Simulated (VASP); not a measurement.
Set up this calculation in VASP 6.6.1, as the native input.

* Task: single point
* Functional: PBEsol
* Potentials or basis: VASP PAW PBE potentials, release 64 (Au)
* Cutoff: 500 eV
* k mesh: 18 × 18 × 10
* Occupations: gaussian, width 0.1 eV
* Spin: no spin polarisation
* Dipole correction: no
* Further INCAR settings: ALGO = Normal; EDIFF = 1e-06; NBANDS = 18

The structure of Au lies in POSCAR:

```
Au
1.0
    2.9729333704      0.0000000000      0.0000000000
   -1.4864666852      2.5746358226      0.0000000000
    0.0000000000      0.0000000000      5.2955320000
Au
2
Direct
    0.3333333333      0.6666666667      0.7500000000
    0.6666666667      0.3333333333      0.2500000000
```

This isn't the form of Au at room conditions, which is fcc.

This cell differs from its parent crystal: strained.

These files were run (other wordings do the same):

INCAR

```
SYSTEM = Au
PREC = Accurate ; ENCUT = 500
EDIFF = 1E-6 ; ISMEAR = 0
SIGMA = 0.1 ; LREAL = .False.
LASPH = .True. ; NELM = 120
ALGO = Normal ; ISIF = 2
LWAVE = .False. ; LCHARG = .False.
GGA = PS ; NBANDS = 18
GGA_COMPAT = .False.
```

KPOINTS

```
regular mesh
0
Gamma
  18 18 10
  0 0 0
```

Potentials or basis: VASP PAW PBE potentials, release 64 (Au).

The run is started by

```console
$ cat potpaw_PBE.64/Au/POTCAR > POTCAR
$ mpirun -np 1 vasp_std > vasp.out
```

It gave:

The pressure is -17.6 GPa and the band gap on the k mesh is zero (bands 11 and 12 overlap by 5.87 eV).

Caveat: the cell differs from its parent crystal (strained); the cell stands under tension; the PAW data sets were made with another functional, which shifts forces and pressure a little; spin-orbit coupling is left out, which moves the levels of the heavy elements.

Run time: 60 s on 1 thread of Intel Xeon 8481C (shared host), peak memory 0.26 GiB.
